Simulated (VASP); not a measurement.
A run of VASP 6.6.1:

File INCAR:

```
SYSTEM = GaPH2
PREC = Accurate ; ENCUT = 400
EDIFF = 1E-6 ; ISMEAR = 0
SIGMA = 0.02 ; LREAL = .FALSE.
LASPH = .TRUE. ; NELM = 120
ALGO = Normal ; ISIF = 2
LWAVE = .FALSE. ; LCHARG = .FALSE.
LDIPOL = .TRUE. ; IDIPOL = 3
DIPOL = 0.5 0.5 0.501 ; GGA = PE
IVDW = 12 ; NBANDS = 18
GGA_COMPAT = .FALSE. ; NELMDL = -8
```

The input KPOINTS:

```
Automatic mesh
0
G
  9 9 1
  0 0 0
```

POSCAR

```
GaPH2
1.0
    3.7227524116      0.0000000000      0.0000000000
   -1.8613762058      3.2239981604      0.0000000000
    0.0000000000      0.0000000000     32.0000000000
Ga P H
1 1 2
Direct
    0.3333333333      0.6666666667      0.5134445315
    0.6666666667      0.3333333333      0.4868339339
    0.3333333333      0.6666666667      0.5619345936
    0.6666666667      0.3333333333      0.4424744410
```

Potentials or basis: VASP PAW PBE potentials, release 64 (Ga_d, P, H).

The run is started by

```sh
$ cat potpaw_PBE.64/Ga_d/POTCAR potpaw_PBE.64/P/POTCAR potpaw_PBE.64/H/POTCAR > POTCAR
$ mpirun -np 1 vasp_std > vasp.out
```

Hardware: 1 thread of Intel Xeon 8481C, on a shared host.

Task: Estimate the wall time of this run.

Result: Wall time 2.5 min on 1 thread of Intel Xeon 8481C, on a shared host, peak memory 0.37 GiB. Counts: scf iterations 25, k points 12.
